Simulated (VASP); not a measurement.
## Tc12F (a cell with a defect): relaxation of the atoms with PBE+D3(BJ)

The system is Tc12F (a cell with a defect).

```
Tc F
1.0
     5.48000    0.00000    0.00000
    -4.11000    7.11873    0.00000
     0.00000    0.00000    4.39496
Tc F
12 1
Direct
  0.00000 0.00000 0.00000
  0.16667 0.22222 0.50000
  0.00000 0.33333 0.00000
  0.16667 0.55556 0.50000
  0.00000 0.66667 0.00000
  0.16667 0.88889 0.50000
  0.50000 0.00000 0.00000
  0.66667 0.22222 0.50000
  0.50000 0.33333 0.00000
  0.66667 0.55556 0.50000
  0.50000 0.66667 0.00000
  0.66667 0.88889 0.50000
  0.33664 0.11628 0.24755
```

| Item | Value |
| --- | --- |
| Program | VASP 6.6.1 |
| Task | relaxation of the atoms |
| Functional | PBE |
| Dispersion | D3(BJ) |
| Potentials or basis | VASP PAW PBE potentials, release 64 (Tc_pv, F) |
| Cutoff | 520 eV |
| k mesh | 2 × 2 × 2 |
| Occupations | fermi-dirac, width 0.15 eV |
| Spin | no spin polarisation |
| Dipole correction | no |
| Further INCAR settings | ALGO = Normal; EDIFF = 1e-06; IBRION = 2; EDIFFG = -0.08; NSW = 45 |

The energy gained by relaxing is 280.8 meV/atom. The ionic steps are 11 and the pressure after relaxing is 16.1 GPa. The largest force after relaxing is 0.053 eV/Å. The band gap on the k mesh is zero (an odd number of electrons rules out a gap without spin polarisation). The dispersion energy per atom is -0.611 eV.

Forces on the atoms (eV/Å):
```
Tc  -0.045 -0.001 -0.028
Tc   0.038 -0.007 -0.001
Tc  -0.007  0.014 -0.004
Tc  -0.002 -0.006 -0.020
Tc   0.050 -0.016  0.004
Tc  -0.007 -0.004 -0.023
Tc  -0.004 -0.007 -0.007
Tc   0.004 -0.008  0.014
Tc   0.005 -0.020  0.013
Tc  -0.036  0.022  0.003
Tc  -0.007  0.039  0.011
Tc   0.013 -0.017  0.016
F   -0.001  0.010  0.023
```

Stress tensor (GPa, compression positive):
```
20.47  0.29 -0.69
 0.29 15.45  1.58
-0.69  1.58 12.51
```

Step by step:
```tsv
step	energy change (eV)	largest force (eV/Å)	pressure (GPa)
1	0.0000	6.3646	16.73
2	-2.9745	3.4358	21.39
3	-3.4953	1.1762	15.68
4	-3.5001	1.2160	16.00
5	-3.6296	0.2767	16.13
6	-3.6296	0.2891	16.15
7	-3.6424	0.1539	16.26
8	-3.6428	0.1500	16.29
9	-3.6477	0.1064	16.19
10	-3.6492	0.1084	16.12
11	-3.6508	0.0532	16.14
```

Final structure:
```
Tc F
1.0
     5.48000    0.00000    0.00000
    -4.11000    7.11873    0.00000
     0.00000    0.00000    4.39496
Tc F
12 1
Direct
  0.96120 0.98561 0.97691
  0.14709 0.23388 0.52953
  0.00106 0.33427 0.00161
  0.17966 0.56364 0.50373
  0.00343 0.66530 0.99369
  0.14061 0.85814 0.51510
  0.52000 0.98891 0.97026
  0.70607 0.23726 0.52291
  0.52704 0.36541 0.98469
  0.66363 0.55775 0.50602
  0.48716 0.65915 0.99653
  0.66587 0.88862 0.49807
  0.33382 0.11168 0.24851
```

Levels at points of the mesh, in eV from the Fermi level:
| k point | band 79 | band 80 | band 81 | band 82 | band 83 | band 84 | band 85 | band 86 |
| --- | --- | --- | --- | --- | --- | --- | --- | --- |
| (0.00, 0.00, 0.00) | -0.51 | -0.27 | -0.18 | -0.06 | 0.08 | 0.12 | 0.88 | 1.00 |
| (0.50, 0.00, 0.00) | -0.56 | -0.19 | -0.14 | -0.04 | -0.03 | 0.09 | 0.45 | 0.65 |
| (0.00, 0.50, 0.00) | -0.72 | -0.67 | -0.56 | -0.36 | -0.20 | 0.04 | 0.27 | 0.47 |
| (0.50, 0.50, 0.00) | -0.65 | -0.47 | -0.33 | -0.31 | -0.15 | 0.29 | 0.39 | 0.50 |
| (0.00, 0.00, 0.50) | -0.17 | 0.04 | 0.29 | 0.53 | 0.55 | 0.60 | 0.84 | 1.08 |
| (0.50, 0.00, 0.50) | -0.33 | -0.18 | -0.15 | -0.06 | 0.05 | 0.31 | 0.51 | 0.59 |
| (0.00, 0.50, 0.50) | -0.09 | 0.15 | 0.47 | 0.55 | 0.90 | 1.04 | 1.16 | 1.18 |
| (0.50, 0.50, 0.50) | -0.52 | -0.47 | -0.37 | -0.29 | -0.20 | 0.24 | 0.34 | 0.59 |

Wall time 15 min on 2 MPI ranks on Intel(R) Xeon(R) Platinum 8259CL CPU @ 2.50GHz (Skylake/Cascade Lake) (shared host), peak memory 0.35 GiB a rank.

Caveat: the k points lie up to 0.71 Å⁻¹ apart, too coarse for converged energies and pressures of a metal; the relaxation stopped at a loose force limit of 0.08 eV/Å, so its end isn't a converged minimum.
